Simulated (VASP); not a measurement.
The system is Mn.

```
Mn
1.0
    -2.24386    2.24386    1.22515
     2.24386   -2.24386    1.22515
     2.24386    2.24386   -1.22515
Mn
2
Direct
  0.00000 0.00000 0.00000
  0.75000 0.25000 0.50000
```

```yaml
Program: VASP 6.6.1
Task: relaxation of cell and atoms
Functional: RPBE
Potentials_or_basis: VASP PAW PBE potentials, release 64 (Mn_pv)
Cutoff: 600 eV
k_mesh: 14 × 14 × 10
Occupations: fermi-dirac, width 0.1 eV
Spin: no spin polarisation
```

At the start: pressure -8.3 GPa; volume 12.34 Å³/atom.

Task: Where does the relaxation end?

Result: Over 11 steps the energy falls by 15.2 meV/atom and the volume is 11.82 Å³/atom (-4.2 %); space group I4_1/amd (No. 141, to 0.1 Å) before and after.

Step by step:
| step | energy change (eV) | largest force (eV/Å) | pressure (GPa) | volume (Å³) |
| --- | --- | --- | --- | --- |
| 1 | 0.0000 | 0.0020 | -8.32 | 24.67 |
| 2 | 0.0147 | 0.0029 | 12.50 | 22.46 |
| 3 | -0.0286 | 0.0025 | 0.02 | 23.64 |
| 4 | -0.0286 | 0.0025 | 0.24 | 23.62 |
| 5 | -0.0299 | 0.0023 | 0.18 | 23.62 |
| 6 | -0.0303 | 0.0021 | 0.24 | 23.62 |
| 7 | -0.0303 | 0.0021 | 0.19 | 23.62 |
| 8 | -0.0303 | 0.0020 | 0.20 | 23.62 |
| 9 | -0.0303 | 0.0021 | 0.18 | 23.62 |
| 10 | -0.0303 | 0.0018 | -0.23 | 23.67 |
| 11 | -0.0303 | 0.0025 | 0.00 | 23.64 |

Final structure:
```
CELL_PARAMETERS angstrom
-2.22534 2.22523 1.19300
2.22523 -2.22534 1.19300
2.22591 2.22591 -1.19320
ATOMIC_POSITIONS crystal
Mn 0.00005 0.99995 0.00000
Mn 0.74995 0.25005 0.50000
```

Caveat: the PAW data sets were made with another functional, which shifts forces and pressure a little; the run has no spin polarisation.

Timing: the RPBE cell relaxation behind this (2 atoms in its input) needed 83 min (wall time) on one MPI rank of virtual AMD Turin. The command was `mpirun -np 1 vasp_std > vasp.out`. The host was shared with other jobs.
